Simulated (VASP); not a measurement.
# CuSn (P6_3/mmc) in VASP: vibrations by perturbation theory with LDA

Aim: the vibrations by perturbation theory of CuSn with LDA.

Program: VASP 6.6.1. These are calculated values, not measurements. Logs are shortened: lines on timing, memory, paths and dates and some standing lists are left out, and cuts for length are marked.

## 1. The cell of the first run

Symmetry: P6_3/mmc, No. 194, hexagonal system. Conventional cell: a = 4.074 Å, b = 4.074 Å, c = 4.928 Å, α = 90.00°, β = 90.00°, γ = 120.00°. Within 3.3 Å of Cu (site symmetry -3m) lie 2 Cu at 2.46 Å and 6 Sn at 2.66 Å. Within 3.5 Å of Sn (site symmetry -6m2) lie 6 Cu at 2.66 Å and 6 Sn at 3.41 Å.

## 2. Vibrations by perturbation theory, LDA

Contents of INCAR:

```
  ALGO = Fast
  EDIFF = 1E-8
  ENCUT = 520
  IBRION = 8
  ISIF = 2
  ISMEAR = -1
  KPAR = 4
  LASPH = True
  LCHARG = False
  LREAL = False
  LWAVE = False
  NELM = 100
  NSW = 1
  PREC = Accurate
  SIGMA = 0.15
```

Contents of KPOINTS:

```
k-points
0
Gamma
  12 12 8
```

Contents of POSCAR:

```
CuSn
1.0
    4.0736374237      0.0000000000      0.0000000000
   -2.0368187119      3.5278734947      0.0000000000
    0.0000000000      0.0000000000      4.9284473535
Cu Sn
2 2
Direct
    0.0000000000      0.0000000000      0.0000000000
    0.0000000000      0.0000000000      0.5000000000
    0.3333333333      0.6666666667      0.2500000000
    0.6666666667      0.3333333333      0.7500000000
```

Potentials or basis: VASP PAW LDA potentials, release 64 (Cu, Sn_d).

On the command line:

```sh
cat potpaw_LDA.64/Cu/POTCAR potpaw_LDA.64/Sn_d/POTCAR > POTCAR
mpirun -np 4 vasp_std > vasp.out
```

OUTCAR:

```text
EDIFF = 1E-8
   ENCUT = 520
   IBRION = 8
   ISIF = 2
   ISMEAR = -1
   LASPH = True
   LREAL = False
   NELM = 100
   NSW = 1
   PREC = Accurate

 ion  position               nearest neighbor table
   1  0.000  0.000  0.000-   2 2.46   2 2.46   4 2.66   3 2.66   3 2.66   4 2.66   4 2.66   3 2.66

   2  0.000  0.000  0.500-   1 2.46   1 2.46   4 2.66   3 2.66   3 2.66   4 2.66   4 2.66   3 2.66

   3  0.333  0.667  0.250-   1 2.66   2 2.66   1 2.66   2 2.66   1 2.66   2 2.66   4 3.41   4 3.41
                             4 3.41   4 3.41   4 3.41   4 3.41
   4  0.667  0.333  0.750-   1 2.66   2 2.66   1 2.66   2 2.66   1 2.66   2 2.66   3 3.41   3 3.41
                             3 3.41   3 3.41   3 3.41   3 3.41

  LATTYP: Found a hexagonal cell.
 ALAT       =     4.0736374237
 C/A-ratio  =     1.2098394729

  Lattice vectors:

 A1 = (   4.0736374237,   0.0000000000,   0.0000000000)
 A2 = (  -2.0368187119,   3.5278734947,   0.0000000000)
 A3 = (   0.0000000000,   0.0000000000,   4.9284473535)

Analysis of symmetry for initial positions (statically):
=====================================================================
 Subroutine PRICEL returns:
 Original cell was already a primitive cell.

 Routine SETGRP: Setting up the symmetry group for a
 hexagonal supercell.

 Subroutine GETGRP returns: Found 24 space group operations
 (whereof 12 operations were pure point group operations)
 out of a pool of 24 trial point group operations.

The static configuration has the point symmetry D_3d.
 The point group associated with its full space group is D_6h.

Analysis of symmetry for dynamics (positions and initial velocities):
=====================================================================
 Subroutine PRICEL returns:
 Original cell was already a primitive cell.

 Routine SETGRP: Setting up the symmetry group for a
 hexagonal supercell.

 Subroutine GETGRP returns: Found 24 space group operations
 (whereof 12 operations were pure point group operations)
 out of a pool of 24 trial point group operations.

The dynamic configuration has the point symmetry D_3d.
 The point group associated with its full space group is D_6h.

 Subroutine INISYM returns: Found 24 space group operations
 (whereof 12 operations are pure point group operations),
 and found     1 'primitive' translations

----------------------------------------------------------------------------------------

                                     Primitive cell

  volume of cell :      70.8281

  direct lattice vectors                    reciprocal lattice vectors
     4.073637424  0.000000000  0.000000000     0.245480856  0.141728438  0.000000000
    -2.036818712  3.527873495  0.000000000     0.000000000  0.283456876  0.000000000
     0.000000000  0.000000000  4.928447354     0.000000000  0.000000000  0.202903659

  length of vectors
     4.073637424  4.073637424  4.928447354     0.283456876  0.283456876  0.202903659

  position of ions in fractional coordinates (direct lattice)
     0.000000000  0.000000000  0.000000000
     0.000000000  0.000000000  0.500000000
     0.333333333  0.666666667  0.250000000
     0.666666667  0.333333333  0.750000000

  ion indices of the primitive-cell ions
   primitive index   ion index
                 1           1
[... 121 lines left out ...]
  free energy    TOTEN  =       -18.66903254 eV

  energy without entropy =      -18.57474388  energy(sigma->0) =      -18.62188821

 E-fermi :   8.8817     XC(G=0): -11.8168

 val. band max:        8.8694964450   @ k =   0.2500   0.0833   0.5000
 cond. band min:       8.9032430865   @ k =   0.2500   0.0000   0.2500
 fundamental gap:      0.0337466415
 Fermi energy:         8.8816977904

 k-point     1 :       0.0000    0.0000    0.0000
  band No.  band energies     occupation
      1     -12.5432      2.00000
      2     -12.5432      2.00000
      3     -12.5064      2.00000
      4     -12.4634      2.00000
      5     -12.4634      2.00000
      6     -12.4565      2.00000
[... 781 lines left out ...]
     29      13.2110      0.00000
     30      14.0109      0.00000

 [... further k-points ...]
[... 5 lines left out ...]
  --------------------------------------------------------------------------------------
  -------------------------------------------------------------------------------------
  Total        0.1272298      0.1272298      0.1552234     -0.0000000      0.0000000      0.0000000
  in kB        2.8780207      2.8780207      3.5112542     -0.0000000      0.0000000      0.0000000
  external PRESSURE =       3.0890985 kB  Pullay stress =       0.0000000 kB

 VOLUME and BASIS-vectors are now :
 -----------------------------------------------------------------------------
  energy-cutoff  :      520.00
  volume of cell :       70.83
      direct lattice vectors                 reciprocal lattice vectors
     4.073637424  0.000000000  0.000000000     0.245480856  0.141728438  0.000000000
    -2.036818712  3.527873495  0.000000000     0.000000000  0.283456876  0.000000000
     0.000000000  0.000000000  4.928447354     0.000000000  0.000000000  0.202903659

 POSITION                                       TOTAL-FORCE (eV/Angst)
 -----------------------------------------------------------------------------------
      0.00000      0.00000      0.00000         0.000000      0.000000     -0.000000
      0.00000      0.00000      2.46422         0.000000      0.000000     -0.000000
     -0.00000      2.35192      1.23211        -0.000000      0.000000      0.000000
      2.03682      1.17596      3.69634         0.000000     -0.000000      0.000000
 -----------------------------------------------------------------------------------
    total drift:                               -0.000000      0.000000     -0.000000

  FREE ENERGIE OF THE ION-ELECTRON SYSTEM (eV)
  ---------------------------------------------------
  free  energy   TOTEN  =       -18.6690325392 eV

  energy  without entropy=      -18.5747438768  energy(sigma->0) =      -18.62188821

[... ionic steps 2 to 9 ...]

--------------------------------------- Ionic step       10  -------------------------------------------

------------------------ aborting loop because EDIFF is reached ----------------------------------------

[... ionic steps 11 to 11 ...]

--------------------------------------- Ionic step       12  -------------------------------------------

 Free energy of the ion-electron system (eV)
  ---------------------------------------------------
  ---------------------------------------------------
  free energy    TOTEN  =        -0.22801695 eV

  energy without entropy =       -0.22801695

------------------------ aborting loop because EDIFF is reached ----------------------------------------

 INTERNAL STRAIN TENSOR  FOR ION    3  DIRECTION 3   (eV/Angst):
 -----------------------------------------------------------------------------
    -0.00249 -0.00000 -0.00000
     0.00000 -0.00249 -0.00000
     0.00000 -0.00000 -0.02384

 INTERNAL STRAIN TENSOR FOR ION    4 for displacements in x,y,z  (eV/Angst):
          X           Y           Z          XY          YZ          ZX
  --------------------------------------------------------------------------------
  x     0.00000    -0.00000     0.00000    -5.78273     0.00000     0.00000
  y    -5.78273     5.78273     0.00000    -0.00000     0.00000     0.00000
  z     0.00000     0.00000     0.00000     0.00000    -0.00000    -0.00000

 SECOND DERIVATIVES (NOT SYMMETRIZED)
 ------------------------------------
               1X          1Y          1Z          2X          2Y          2Z          3X          3Y          3Z          4X          4Y          4Z
  1X    -4.926172    0.000000    0.000000   -0.679940    0.000000    0.000000    2.803056   -0.000000    0.000000    2.803056   -0.000000    0.000000
  1Y     0.000000   -4.926172    0.000000    0.000000   -0.679940    0.000000   -0.000000    2.803056    0.000000   -0.000000    2.803056    0.000000
  1Z     0.000000    0.000000   -8.465898    0.000000    0.000000    5.557503   -0.000000    0.000000    1.454198   -0.000000    0.000000    1.454198
  2X    -0.679940    0.000000    0.000000   -4.926172    0.000000    0.000000    2.803056   -0.000000    0.000000    2.803056   -0.000000    0.000000
  2Y     0.000000   -0.679940    0.000000    0.000000   -4.926172    0.000000   -0.000000    2.803056    0.000000   -0.000000    2.803056    0.000000
  2Z    -0.000000    0.000000    5.557503   -0.000000   -0.000000   -8.465898    0.000000   -0.000000    1.454198    0.000000   -0.000000    1.454198
  3X     2.789041   -0.000000   -0.000000    2.789041   -0.000000    0.000000   -5.917420    0.000000    0.000000    0.339339   -0.000000    0.000000
  3Y    -0.000000    2.789041    0.000000   -0.000000    2.789041    0.000000    0.000000   -5.917420    0.000000   -0.000000    0.339339    0.000000
  3Z     0.000000    0.000000    1.406088    0.000000    0.000000    1.406088    0.000000   -0.000000   -4.643418    0.000000    0.000000    1.831242
  4X     2.789041   -0.000000   -0.000000    2.789041   -0.000000    0.000000    0.339339   -0.000000    0.000000   -5.917420    0.000000    0.000000
  4Y    -0.000000    2.789041    0.000000   -0.000000    2.789041    0.000000   -0.000000    0.339339    0.000000    0.000000   -5.917420    0.000000
  4Z     0.000000    0.000000    1.406088    0.000000    0.000000    1.406088    0.000000    0.000000    1.831242    0.000000   -0.000000   -4.643418

 Eigenvectors and eigenvalues of the dynamical matrix
 ----------------------------------------------------

   1 f  =    7.344011 THz    46.143779 2PiTHz  244.969823 cm-1    30.372373 meV
             X         Y         Z           dx          dy          dz
      0.000000  0.000000  0.000000     0.000000    0.000000   -0.707107
      0.000000  0.000000  2.464224     0.000000    0.000000    0.707107
     -0.000000  2.351916  1.232112    -0.000000    0.000000    0.000000
      2.036819  1.175958  3.696336    -0.000000   -0.000000    0.000000
[... 71 lines left out ...]
  12 f/i=    0.032857 THz     0.206445 2PiTHz    1.095981 cm-1     0.135884 meV
             X         Y         Z           dx          dy          dz
      0.000000  0.000000  0.000000    -0.000000   -0.000000    0.412967
      0.000000  0.000000  2.464224    -0.000000   -0.000000    0.412967
     -0.000000  2.351916  1.232112    -0.000000   -0.000000    0.573985
      2.036819  1.175958  3.696336    -0.000000   -0.000000    0.573985

--------------------------------------------------------------------------------------------------------

 ELASTIC MODULI CONTR FROM IONIC RELAXATION (kBar)
 Direction    XX          YY          ZZ          XY          YZ          ZX
 --------------------------------------------------------------------------------
 XX        -241.7977    241.7977      0.0000      0.0000     -0.0000     -0.0000
 YY         241.7977   -241.7977     -0.0000      0.0000      0.0000      0.0000
 ZZ           0.0000     -0.0000     -0.0000      0.0000      0.0000      0.0000
 XY           0.0000      0.0000      0.0000   -241.7977      0.0000      0.0000
 YZ          -0.0000      0.0000      0.0000      0.0000     -0.0000     -0.0000
 ZX          -0.0000      0.0000      0.0000      0.0000     -0.0000     -0.0000
 --------------------------------------------------------------------------------
```

Wall time 23 min (4 MPI ranks of Oxide Virtual Turin-like, shared host); peak memory 1.4 GiB.

What came out:

```
Highest phonon frequency at Γ : 245 cm⁻¹
```

Phonon frequencies in cm⁻¹ (negative: imaginary):
```tsv
q point	frequencies
(0.000, 0.000, 0.000)	-1 0 0 120 120 122 135 135 137 192 192 245
```

Caveat: spin-orbit coupling is left out, which moves the levels of the heavy elements.
